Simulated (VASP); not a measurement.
# Cu: relaxation of shape and atoms at fixed volume with PBE

Crystal: Cu.

```
CELL_PARAMETERS angstrom
2.27215 0.00000 0.00000
-1.13607 1.96774 0.00000
0.00000 0.00000 2.21166
ATOMIC_POSITIONS crystal
Cu 0.00000 0.00000 0.00000
```

This isn't the form of Cu at room conditions, which is fcc.

- Program: VASP 6.6.1
- Task: relaxation of shape and atoms at fixed volume
- Functional: PBE
- Potentials or basis: VASP PAW PBE potentials, release 64 (Cu)
- Cutoff: 600 eV
- k mesh: 17 × 17 × 16
- Occupations: fermi-dirac, width 0.05 eV
- Spin: no spin polarisation
- Dipole correction: no
- Further INCAR settings: ALGO = Normal; EDIFF = 1e-07; IBRION = 2; EDIFFG = -0.005; NSW = 50; ISIF = 4

```yaml
Energy_gained_by_relaxing: 2.4 meV/atom
Ionic_steps: 3
Pressure_after_relaxing: 64.6 GPa
Band_gap_on_the_k_mesh: zero (an odd number of electrons rules out a gap without spin polarisation)
```

Step by step:
| step | energy change (eV) | largest force (eV/Å) | pressure (GPa) | volume (Å³) |
| --- | --- | --- | --- | --- |
| 1 | 0.0000 | 0.0000 | 64.90 | 9.89 |
| 2 | 0.0025 | 0.0000 | 64.52 | 9.89 |
| 3 | -0.0024 | 0.0000 | 64.62 | 9.89 |

Final structure:
```cif
data_structure
_symmetry_space_group_name_H-M 'P 1'
_symmetry_Int_Tables_number 1
_cell_length_a 2.2812
_cell_length_b 2.2812
_cell_length_c 2.1941
_cell_angle_alpha 90.000
_cell_angle_beta 90.000
_cell_angle_gamma 120.000
_cell_volume 9.89
loop_
_atom_site_label
_atom_site_type_symbol
_atom_site_fract_x
_atom_site_fract_y
_atom_site_fract_z
_atom_site_occupancy
Cu1 Cu 0.00000 0.00000 0.00000 1
```

Levels at points of the mesh, in eV from the Fermi level:
| k point | band 3 | band 4 | band 5 | band 6 | band 7 | band 8 | band 9 |
| --- | --- | --- | --- | --- | --- | --- | --- |
| (0.00, 0.00, 0.00) | -3.69 | -3.69 | -1.67 | -1.67 | 19.97 | 24.51 | 25.31 |
| (0.00, 0.00, 0.50) | -3.40 | -2.98 | -2.73 | -2.73 | 2.84 | 29.77 | 32.89 |

Run time: 42 s on 1 thread of Intel Xeon 8481C, with other jobs on the host, peak memory 0.15 GiB.
